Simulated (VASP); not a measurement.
# Si4IrPd (P4/mmm) in VASP: a series of runs

Runs on Si4IrPd. Level: PBE. Tasks: single point.

Everything below comes from runs of VASP 6.6.1. Logs are shortened: lines on timing, memory, paths and dates and some standing lists are left out, and cuts for length are marked.

## Step 1: The cell of the first run

The structure is tetragonal, space group P4/mmm (No. 123). Conventional cell: a = 3.966 Å, b = 3.966 Å, c = 5.321 Å, α = 90.00°, β = 90.00°, γ = 90.00°. Si (site symmetry 2mm) has 2 Ir at 2.39 Å and 2 Pd at 2.39 Å and 6 Si at 2.66 to 2.80 Å within 3.2 Å. Pd (site symmetry 4/mmm) has 8 Si at 2.39 Å within 3.2 Å. Ir (site symmetry 4/mmm) has 8 Si at 2.39 Å within 3.2 Å.

## Step 2: Single point, PBE (13.95 Å³/atom)

Input file INCAR:

```
PREC = Accurate
ENCUT = 500
EDIFF = 1E-6
ISMEAR = 0
SIGMA = 0.1
LREAL = False
LASPH = True
NELM = 120
ALGO = Normal
ISIF = 2
LWAVE = False
LCHARG = True
GGA = PE
LELF = True
LVHAR = True
NBANDS = 26
GGA_COMPAT = False
```

Input file KPOINTS:

```
regular mesh
0
Gamma
  8 8 6
```

Input file POSCAR:

```
Si4IrPd
1.0
    3.9662869087      0.0000000000      0.0000000000
    0.0000000000      3.9662869087      0.0000000000
    0.0000000000      0.0000000000      5.3213039967
Si Pd Ir
4 1 1
Direct
    0.0000000000      0.5000000000      0.7502924395
    0.5000000000      0.0000000000      0.7502924395
    0.0000000000      0.5000000000      0.2497075605
    0.5000000000      0.0000000000      0.2497075605
    0.5000000000      0.5000000000      0.5000000000
    0.0000000000      0.0000000000      0.0000000000
```

Potentials or basis: VASP PAW PBE potentials, release 64 (Si, Pd, Ir).

Launch:

```console
cat potpaw_PBE.64/Si/POTCAR potpaw_PBE.64/Pd/POTCAR potpaw_PBE.64/Ir/POTCAR > POTCAR
mpirun -np 1 vasp_std > vasp.out
```

OUTCAR:

```text
PREC = Accurate
   ENCUT = 500
   EDIFF = 1E-6
   ISMEAR = 0
   LREAL = False
   LASPH = True
   NELM = 120
   ISIF = 2
   GGA = PE

 ion  position               nearest neighbor table
   1  0.000  0.500  0.750-   6 2.39   6 2.39   5 2.39   5 2.39   3 2.66   3 2.66   2 2.80   2 2.80
                             2 2.80   2 2.80
   2  0.500  0.000  0.750-   6 2.39   6 2.39   5 2.39   5 2.39   4 2.66   4 2.66   1 2.80   1 2.80
                             1 2.80   1 2.80
   3  0.000  0.500  0.250-   6 2.39   6 2.39   5 2.39   5 2.39   1 2.66   1 2.66   4 2.80   4 2.80
                             4 2.80   4 2.80
   4  0.500  0.000  0.250-   6 2.39   6 2.39   5 2.39   5 2.39   2 2.66   2 2.66   3 2.80   3 2.80
                             3 2.80   3 2.80
   5  0.500  0.500  0.500-   1 2.39   2 2.39   3 2.39   4 2.39   2 2.39   4 2.39   1 2.39   3 2.39

   6  0.000  0.000  0.000-   1 2.39   2 2.39   3 2.39   4 2.39   1 2.39   3 2.39   2 2.39   4 2.39

  LATTYP: Found a simple tetragonal cell.
 ALAT       =     3.9662869087
 C/A-ratio  =     1.3416336536

  Lattice vectors:

 A1 = (   3.9662869087,   0.0000000000,   0.0000000000)
 A2 = (   0.0000000000,   3.9662869087,   0.0000000000)
 A3 = (   0.0000000000,   0.0000000000,   5.3213039967)

Analysis of symmetry for initial positions (statically):
=====================================================================
 Subroutine PRICEL returns:
 Original cell was already a primitive cell.

 Routine SETGRP: Setting up the symmetry group for a
 simple tetragonal supercell.

 Subroutine GETGRP returns: Found 16 space group operations
 (whereof 16 operations were pure point group operations)
 out of a pool of 16 trial point group operations.

The static configuration has the point symmetry D_4h.

Analysis of symmetry for dynamics (positions and initial velocities):
=====================================================================
 Subroutine PRICEL returns:
 Original cell was already a primitive cell.

 Routine SETGRP: Setting up the symmetry group for a
 simple tetragonal supercell.

 Subroutine GETGRP returns: Found 16 space group operations
 (whereof 16 operations were pure point group operations)
 out of a pool of 16 trial point group operations.

The dynamic configuration has the point symmetry D_4h.

 Subroutine INISYM returns: Found 16 space group operations
 (whereof 16 operations are pure point group operations),
 and found     1 'primitive' translations

----------------------------------------------------------------------------------------

                                     Primitive cell

  volume of cell :      83.7117

  direct lattice vectors                    reciprocal lattice vectors
     3.966286909  0.000000000  0.000000000     0.252124978  0.000000000  0.000000000
     0.000000000  3.966286909  0.000000000     0.000000000  0.252124978  0.000000000
     0.000000000  0.000000000  5.321303997     0.000000000  0.000000000  0.187923862

  length of vectors
     3.966286909  3.966286909  5.321303997     0.252124978  0.252124978  0.187923862

  position of ions in fractional coordinates (direct lattice)
     0.000000000  0.500000000  0.750292440
     0.500000000  0.000000000  0.750292440
     0.000000000  0.500000000  0.249707560
     0.500000000  0.000000000  0.249707560
     0.500000000  0.500000000  0.500000000
     0.000000000  0.000000000  0.000000000

  ion indices of the primitive-cell ions
   primitive index   ion index
                 1           1
                 2           2
                 3           3
                 4           4
                 5           5
                 6           6

----------------------------------------------------------------------------------------

 KPOINTS: regular mesh

Automatic generation of k-mesh.
 Grid dimensions read from file:
 generate k-points for:    8    8    6

 Generating k-lattice:

  Cartesian coordinates                     Fractional coordinates (reciprocal lattice)
     0.031515622  0.000000000  0.000000000     0.125000000  0.000000000  0.000000000
     0.000000000  0.031515622  0.000000000     0.000000000  0.125000000  0.000000000
     0.000000000  0.000000000  0.031320644     0.000000000  0.000000000  0.166666667

  Length of vectors
     0.031515622  0.031515622  0.031320644

  Shift w.r.t. Gamma in fractional coordinates (k-lattice)
     0.000000000  0.000000000  0.000000000

 Subroutine IBZKPT returns following result:
 ===========================================

 Found     60 irreducible k-points:

 Following reciprocal coordinates:
            Coordinates               Weight
  0.000000  0.000000  0.000000      1.000000
  0.125000  0.000000  0.000000      4.000000
  0.250000  0.000000  0.000000      4.000000
  0.375000  0.000000  0.000000      4.000000
  0.500000  0.000000  0.000000      2.000000
  0.125000  0.125000  0.000000      4.000000
[... 16 lines left out ...]
  0.375000  0.125000  0.166667     16.000000
  0.500000  0.125000  0.166667      8.000000
 [... further k-points ...]
   k-points           NKPTS =     60   k-points in BZ     NKDIM =     60   number of bands    NBANDS=     26
   number of dos      NEDOS =    301   number of ions     NIONS =      6
   total plane-waves  NPLWV =  36000
   dimension x,y,z NGX =    30 NGY =   30 NGZ =   40
   dimension x,y,z NGXF=    60 NGYF=   60 NGZF=   80
   ions per type =               4   1   1
   NGX,Y,Z   is equivalent  to a cutoff of  12.57, 12.57, 12.50 a.u.
   NGXF,Y,Z  is equivalent  to a cutoff of  25.15, 25.15, 24.99 a.u.
 SYSTEM =  unknown system
   PREC   = accura    normal or accurate (medium, high low for compatibility)
   ISTART =      0    job   : 0-new  1-cont  2-samecut
   ICHARG =      2    charge: 1-file 2-atom 10-const
   ISPIN  =      1    spin polarized calculation?
   LNONCOLLINEAR =      F non collinear calculations
   LSORBIT =      F    spin-orbit coupling
   LASPH  =      T    aspherical Exc in radial PAW
   ENCUT  =  500.0 eV  36.75 Ry    6.06 a.u.   7.23  7.23  9.70*2*pi/ulx,y,z
   NELM   =    120;   NELMIN=  2; NELMDL= -5     # of ELM steps
   EDIFF  = 0.1E-05   stopping-criterion for ELM
   LREAL  =      F    real-space projection
   EDIFFG = 0.1E-04   stopping-criterion for IOM
   NSW    =      0    number of steps for IOM
   IBRION =     -1    ionic relax: 0-MD 1-quasi-New 2-CG
   NFREE  =      0    steps in history (QN), initial steepest desc. (CG)
   ISIF   =      2    stress and relaxation
   ISYM   =      2    0-nonsym 1-usesym 2-fastsym
   POTIM  = 0.5000    time-step for ionic-motion
   TEBEG  =    0.0;   TEEND  =   0.0 temperature during run
   PSTRESS=    0.0 pullay stress
   NELECT =      35.0000    total number of electrons
   NUPDOWN=      -1.0000    fix difference up-down
   EMIN   =  10.00;   EMAX   =-10.00  energy-range for DOS
   EFERMI =   0.00;   METHOD = LEGACY
   ISMEAR =     0;   SIGMA  =   0.10  broadening in eV -4-tet -1-fermi 0-gaus
   EFERMI_NEDOS =   21; number of points for ismear=-14 and -15
   IALGO  =     38    algorithm
   IMIX   =      4    mixing-type and parameters
     AMIX     =   0.40;   BMIX     =  1.00
     AMIX_MAG =   1.60;   BMIX_MAG =  1.00
  volume/ion in A,a.u.               =      13.95        94.15
  Fermi-wavevector in a.u.,A,eV,Ry     =   1.224152  2.313312 20.388990  1.498549
  Thomas-Fermi vector in A             =   2.359237
   LORBIT       =      0    0 simple, 1 ext, 2 COOP (PROOUT), +10 PAW based schemes
   GGA     = PE    functional components
   LHFCALC =     F    Hartree Fock is set to
   AEXX    =    0.0000 exact exchange contribution
   IVDW    =     0    specifies the selected vdW correction
   LEPSILON=     F    determine dielectric tensor
   LRPA    =     F    only Hartree local field effects (RPA)
 non-spin polarized calculation
 Gauss-broadening in eV      SIGMA  =   0.10
  energy-cutoff  :      500.00
  volume of cell :       83.71
 maximum number of plane-waves:      2166
 NGX is ok and might be reduce to    30

 number of electron      34.9999999 magnetization

 Free energy of the ion-electron system (eV)
  ---------------------------------------------------
  ext. energy  EPLUGINS =         0.00000000
  ---------------------------------------------------
  free energy    TOTEN  =       -37.24521767 eV

  energy without entropy =      -37.24110196  energy(sigma->0) =      -37.24315981

 E-fermi :  11.0429     XC(G=0): -11.9050

 val. band max:       11.0428366129   @ k =   0.1250   0.1250   0.5000
 cond. band min:      11.0536243337   @ k =   0.2500   0.0000   0.3333
 fundamental gap:      0.0107877208
 Fermi energy:        11.0428578712

 k-point     1 :       0.0000    0.0000    0.0000
  band No.  band energies     occupation
      1      -2.8443      2.00000
      2       1.6334      2.00000
      3       1.8968      2.00000
      4       2.4431      2.00000
      5       3.8428      2.00000
      6       3.9787      2.00000
[... 18 lines left out ...]
     25      15.3817      0.00000
     26      15.3817      0.00000

 k-point     2 :       0.1250    0.0000    0.0000
  band No.  band energies     occupation
      1      -2.6887      2.00000
      2       1.5659      2.00000
      3       1.9127      2.00000
      4       2.5998      2.00000
      5       3.7875      2.00000
      6       3.8992      2.00000
[... 18 lines left out ...]
     25      16.1237      0.00000
     26      16.2027      0.00000

 k-point     3 :       0.2500    0.0000    0.0000
  band No.  band energies     occupation
      1      -2.2331      2.00000
      2       1.2035      2.00000
      3       1.9799      2.00000
      4       3.0713      2.00000
      5       3.3370      2.00000
      6       4.0092      2.00000
[... 572 lines left out ...]
 k-point    23 :       0.3750    0.1250    0.1667
  band No.  band energies     occupation
      1      -1.2339      2.00000
      2       0.5735      2.00000
      3       1.7317      2.00000
      4       2.5432      2.00000
      5       3.9414      2.00000
      6       4.3110      2.00000
[... 18 lines left out ...]
     25      16.8096      0.00000
     26      16.8477      0.00000

 k-point    24 :       0.5000    0.1250    0.1667
  band No.  band energies     occupation
      1      -0.4876      2.00000
      2      -0.1806      2.00000
      3       2.1065      2.00000
      4       2.1151      2.00000
      5       4.0448      2.00000
      6       4.2623      2.00000
[... 18 lines left out ...]
     25      16.6958      0.00000
     26      16.9019      0.00000

 [... further k-points ...]

------------------------ aborting loop because EDIFF is reached ----------------------------------------

  FORCE on cell =-STRESS in cart. coord.  units (eV):
  Direction    XX          YY          ZZ          XY          YZ          ZX
  --------------------------------------------------------------------------------------
  -------------------------------------------------------------------------------------
  Total       13.9026594     13.9026594     13.8962978      0.0000000      0.0000000      0.0000000
  in kB      266.0860716    266.0860716    265.9643155      0.0000000      0.0000000      0.0000000
  external PRESSURE =     266.0454862 kB  Pullay stress =       0.0000000 kB

 VOLUME and BASIS-vectors are now :
 -----------------------------------------------------------------------------
  energy-cutoff  :      500.00
  volume of cell :       83.71
      direct lattice vectors                 reciprocal lattice vectors
     3.966286909  0.000000000  0.000000000     0.252124978  0.000000000  0.000000000
     0.000000000  3.966286909  0.000000000     0.000000000  0.252124978  0.000000000
     0.000000000  0.000000000  5.321303997     0.000000000  0.000000000  0.187923862

 POSITION                                       TOTAL-FORCE (eV/Angst)
 -----------------------------------------------------------------------------------
      0.00000      1.98314      3.99253         0.000000     -0.000000     -0.018745
      1.98314      0.00000      3.99253        -0.000000      0.000000     -0.018745
      0.00000      1.98314      1.32877         0.000000     -0.000000      0.018745
      1.98314      0.00000      1.32877         0.000000      0.000000      0.018745
      1.98314      1.98314      2.66065        -0.000000     -0.000000      0.000000
      0.00000      0.00000      0.00000        -0.000000     -0.000000      0.000000
 -----------------------------------------------------------------------------------
    total drift:                                0.000000      0.000000      0.000000

  FREE ENERGIE OF THE ION-ELECTRON SYSTEM (eV)
  ---------------------------------------------------
  free  energy   TOTEN  =       -37.2452176693 eV

  energy  without entropy=      -37.2411019569  energy(sigma->0) =      -37.24315981
```

It took 86 s on 1 thread of Intel Xeon 8481C, shared host; peak memory 0.27 GiB.

What came out:

* Free energy: -37.2452 eV
* Pressure: 26.6 GPa
* Largest force: 0.019 eV/Å
* Band gap on the k mesh: zero (an odd number of electrons rules out a gap without spin polarisation)

Forces on the atoms (eV/Å):
```
Si   0.000  0.000 -0.019
Si   0.000  0.000 -0.019
Si   0.000  0.000  0.019
Si   0.000  0.000  0.019
Pd   0.000  0.000  0.000
Ir   0.000  0.000  0.000
```

Caveat: the cell stands under pressure; spin-orbit coupling is left out, which moves the levels of the heavy elements; an odd number of electrons without spin polarisation forces a metal; a magnetic or distorted state may lie lower.

[end of part 1 of 2]

The gap in the log of VASP goes by the Fermi energy; the results here count the filled bands.